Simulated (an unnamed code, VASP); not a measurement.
LiMn: VASP beside the unnamed code

```
CELL_PARAMETERS angstrom
3.10926 0.00000 0.00000
0.00000 3.10926 0.00000
0.00000 0.00000 3.10926
ATOMIC_POSITIONS crystal
Li 0.00000 0.00000 0.00000
Mn 0.50000 0.50000 0.50000
```

Alike in both runs: functional PBE; k mesh 18 × 18 × 18; occupations gaussian, width 0.1 eV; collinear spin.

The unnamed code relaxed the structure, and its values are those at the end. VASP's run is a single point on that final structure, the one shown.

```csv
,VASP,unnamed code
version,VASP 6.6.1,unnamed code
potentials or method,"VASP PAW PBE potentials, release 64 (Li_sv, Mn_pv)","scalar-relativistic, plane waves, PAW"
plane-wave cutoff (eV),520,420
valence electrons in the cell,16,18
```

The unnamed code gave:

| Property | Result |
| --- | --- |
| gap on the k mesh at the Fermi level (eV) | none |
| net moment per atom (μB) | 1.90 |
| size of the moment on the site where the two differ most (μB) | 0.07 |

Task: Estimate VASP's values.

Result: gap on the k mesh at the Fermi level (eV): none; net moment per atom (μB): 1.90; size of the moment on the site where the two differ most (μB): 0.03.

Site moments also hang on the region over which each program counts them. A gap of «none» marks a metal or a gap that the smearing closes. VASP's potentials hold 16 valence electrons a cell and the unnamed code's 18, so a difference there can come from the potentials and not from the codes.

Noted on VASP's run: the cutoff is under 1.25 times that of the potentials, so the pressure is a little rough.

Run times:

|  | VASP | unnamed code |
| --- | --- | --- |
| wall time | not given | 14 s |
| run on | 1 core | 1 thread |
| processor | Intel Xeon Platinum 8259CL (Skylake/Cascade Lake) | Intel Xeon 6975P-C (Granite Rapids) |
| launch command | `mpirun -np 1 vasp_std > vasp.out` | `dft run input.yaml --threads 1 --pin off --max-ram 2560MiB --backend cpu --events-out ev --progress --plain --runs-dir out` |

Each time is that of a single run on a host shared with other jobs, which can slow it. The unnamed code's time covers its whole relaxation, of 2 steps. The unnamed code was a development build.
